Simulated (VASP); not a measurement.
Runs of VASP 6.6.1 on KZnF3. The structure is that of space group Pm-3m (No. 221), or close to it. The cells are those of the table. 

```csv
level,cell,cutoff (eV),gap on the mesh (eV),pressure (GPa)
PBE,"a = 4.168 Å, 5 atoms",600,3.58,(c)
PBE,"a = 4.086 Å, 5 atoms",600,(b),2.5
r2SCAN,"a = 4.005 Å, 5 atoms",660,4.67,3.0
r2SCAN,"a = 3.964 Å, 5 atoms",660,4.76,6.3
r2SCAN,"a = 4.126 Å, 5 atoms",660,4.44,(a)
PBE,"a = 4.209 Å, 5 atoms",600,3.51,(d)
r2SCAN,"a = 4.086 Å, 5 atoms",660,4.51,-2.2
r2SCAN,"a = 4.046 Å, 5 atoms",660,4.59,0.2
PBE,"a = 4.043 Å, 5 atoms",600,3.81,5.3
```

Alike in all rows: task single point; potentials or basis VASP PAW PBE potentials, release 64 (K_sv, Zn, F); no spin polarisation; k mesh 6 × 6 × 6; smearing gaussian 0.01 eV.

Task: Fill in the values left out.

Result: (a) -4.2; (b) 3.73; (c) -1.8; (d) -3.5.

Caveats: the PAW data sets were made with another functional, which shifts forces and pressure a little (at least some runs); the cell stands under pressure (at least some runs); the cell stands under tension (at least some runs).

A k mesh can miss the band edges.

Wall time of the runs with 5 atoms in the input: PBE single point (4 runs), 32 to 56 s each; r2SCAN single point (5 runs), 2.8 to 4.5 min each. They ran on one MPI rank of Intel Xeon (Emerald Rapids) or Intel Xeon 8481C. Launch command: `mpirun -np 1 vasp_std > vasp.out`. This isn't a like-for-like benchmark. The hosts were shared, so the times are rough.
